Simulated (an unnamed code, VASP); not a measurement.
## Two plane-wave programs on CrO2

```
Cr O
1.0
     4.42100    0.00000    0.00000
     0.00000    4.42100    0.00000
     0.00000    0.00000    2.91700
Cr O
2 4
Direct
  0.00000 0.00000 0.00000
  0.50000 0.50000 0.50000
  0.30333 0.30333 0.00000
  0.19667 0.80333 0.50000
  0.69667 0.69667 0.00000
  0.80333 0.19667 0.50000
```

Alike in both runs: functional PBE; k mesh 8 × 8 × 11; occupations fermi-dirac, width 0.05 eV; collinear spin.

The unnamed code relaxed the structure, and its values are those at the end. VASP's run is a single point on that final structure, the one shown.

|  | VASP | unnamed code |
| --- | --- | --- |
| version | VASP 6.6.1 | unnamed code |
| potentials or method | VASP PAW PBE potentials, release 64 (Cr_pv, O) | plane-wave PAW, scalar-relativistic |
| plane-wave cutoff (eV) | 520 | 420 |
| valence electrons in the cell | 48 | 52 |

```csv
,VASP,unnamed code,unnamed code less VASP
pressure (GPa),3.4,2.8,-0.65
rms of the force components (eV/Å),0.011,0.002,-0.0095
net moment per atom (μB),0.67,0.67,0.000
size of the moment on the site where the two differ most (μB),2.10,1.73,-0.362
```

Site moments also hang on the region over which each program counts them. VASP's potentials hold 48 valence electrons a cell and the unnamed code's 52, so a difference there can come from the potentials and not from the codes. The unnamed code's warnings: stress scf threshold loose.

Time and hardware:

- unnamed code: 61 s of wall time on 1 thread of an Arm Neoverse V2, started by `dft run input.yaml --threads 1 --pin off --max-ram 3072MiB --backend cpu --events-out ev --progress --plain --runs-dir out`.

Each run was timed once on a host shared with other jobs, which can slow it. The unnamed code's time covers its whole relaxation, of 4 steps. The unnamed code was a development build.
